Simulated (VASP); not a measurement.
Input of a VASP 6.6.1 run:

File INCAR:

```
SYSTEM = Sn3GeO8
PREC = Accurate ; ENCUT = 600
EDIFF = 1E-6 ; ISMEAR = 0
SIGMA = 0.1 ; LREAL = .FALSE.
LASPH = .TRUE. ; NELM = 120
ALGO = Normal ; ISIF = 2
LWAVE = .FALSE. ; LCHARG = .FALSE.
GGA = PS ; NBANDS = 64
GGA_COMPAT = .FALSE.
```

File KPOINTS:

```
Automatic mesh
0
G
  4 4 4
  0 0 0
```

POSCAR

```
Sn3GeO8
1.0
   -0.0060471611      4.6876782837     -3.1320450670
    0.0060471611     -4.6876782837     -3.1320450670
   -4.6876782837      0.0060471611      3.1320450670
Ge Sn O
1 3 8
Direct
    0.5000000000      0.5000000000      0.0000000000
    0.0000000000      0.0000000000      0.0000000000
    0.2494231353      0.7494231353      0.5000000000
    0.7505768647      0.2505768647      0.5000000000
    0.5000000000      0.2027285970      0.7027285970
    0.0000000000      0.6968008962      0.6968008962
    0.5456390615      0.7329315979      0.8127074637
    0.0797758658      0.2670684021      0.8127074637
    0.5000000000      0.7972714030      0.2972714030
    0.0000000000      0.3031991038      0.3031991038
    0.9202241342      0.7329315979      0.1872925363
    0.4543609385      0.2670684021      0.1872925363
```

Potentials or basis: VASP PAW PBE potentials, release 64 (Ge_d, Sn_d, O).

Command:

```sh
$ cat potpaw_PBE.64/Ge_d/POTCAR potpaw_PBE.64/Sn_d/POTCAR potpaw_PBE.64/O/POTCAR > POTCAR
$ mpirun -np 1 vasp_std > vasp.out
```

(1) Predict the band gap on the k mesh.

(2) Predict the largest force.

(3) Predict the pressure.

## Answers

(1) 0.92 eV.

(2) 0.035 eV/Å.

(3) 0.5 GPa.

Caveat: the PAW data sets were made with another functional, which shifts forces and pressure a little; spin-orbit coupling is left out, which moves the levels of the heavy elements.

Time and hardware: the PBEsol single point behind this (12 atoms in its input) needed 6.5 min on one MPI rank of Intel Xeon 8481C. The host was shared, so the time is rough.
